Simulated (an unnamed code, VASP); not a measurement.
# BaO: VASP beside the unnamed code

```
Ba O
1.0
     0.00000    2.83522    2.83522
     2.83522    0.00000    2.83522
     2.83522    2.83522    0.00000
Ba O
1 1
Direct
  0.50000 0.50000 0.50000
  0.00000 0.00000 0.00000
```

Alike in both runs: task single point; functional r2SCAN; k mesh 8 × 8 × 8; occupations gaussian, width 0.05 eV; no spin polarisation.

```csv
,VASP,unnamed code
version,VASP 6.6.1,unnamed code
potentials or method,"VASP PAW PBE potentials, release 64 (Ba_sv, O_h)","scalar-relativistic, plane waves, PAW"
plane-wave cutoff (eV),1480,500
valence electrons in the cell,16,16
```

The unnamed code gave:

| Quantity | Value |
| --- | --- |
| gap on the k mesh at the Fermi level (eV) | 2.57 |
| least direct gap on the mesh (eV) | 2.57 |
| pressure (GPa) | -4.4 |

Which values does VASP return?

gap on the k mesh at the Fermi level (eV): 2.52; least direct gap on the mesh (eV): 2.52; pressure (GPa): -3.2.

VASP's potentials were made for PBE, not for r2SCAN.

Neither program's run includes spin-orbit coupling.

Run times:

- unnamed code: 0.63 s of wall time on 2 threads of an AMD EPYC 9R45 (Zen 5), started by `dft run input.yaml --threads 2 --pin off --max-ram 2662MiB --backend cpu --events-out ev --progress --plain --runs-dir out`.

Each time is that of a single run on a host shared with other jobs, which can slow it. A run may also have computed things that aren't shown. The unnamed code was a development build.
